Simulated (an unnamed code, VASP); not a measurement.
## BaO in VASP and in the unnamed code

```
Ba O
1.0
     3.94141    0.00000    0.00000
     0.00000    3.94141    0.00000
     0.00000    0.00000    5.57400
Ba O
2 2
Direct
  0.00000 0.00000 0.00000
  0.50000 0.50000 0.50000
  0.50000 0.50000 0.00000
  0.00000 0.00000 0.50000
```

Alike in both runs: functional PBE; k mesh 8 × 8 × 6; occupations gaussian, width 0.02 eV; no spin polarisation.

The unnamed code relaxed the structure, and its values are those at the end. VASP's run is a single point on that final structure, the one shown.

```csv
,VASP,unnamed code
version,VASP 6.6.1,unnamed code
potentials or method,"VASP PAW PBE potentials, release 64 (Ba_sv, O_h)","scalar-relativistic, plane waves, PAW"
plane-wave cutoff (eV),1340,420
valence electrons in the cell,32,32
```

```csv
,VASP,unnamed code,unnamed code less VASP
gap on the k mesh at the Fermi level (eV),2.04,2.10,+0.063
least direct gap on the mesh (eV),2.04,2.10,+0.063
pressure (GPa),1.5,0.0,-1.51
```

The unnamed code's warnings: stress scf threshold loose.

Spin-orbit coupling is off throughout.

Run times:

- unnamed code: 5.3 s of wall time on 4 threads of an Intel Xeon at 2.5 GHz (Skylake/Cascade Lake), started by `dft run input.yaml --threads 4 --pin off --max-ram 10240MiB --backend cpu --events-out ev --progress --plain --runs-dir out`.

Each time is that of a single run on a shared host, so it is rough. The unnamed code's time covers its whole relaxation. The unnamed code was a development build.
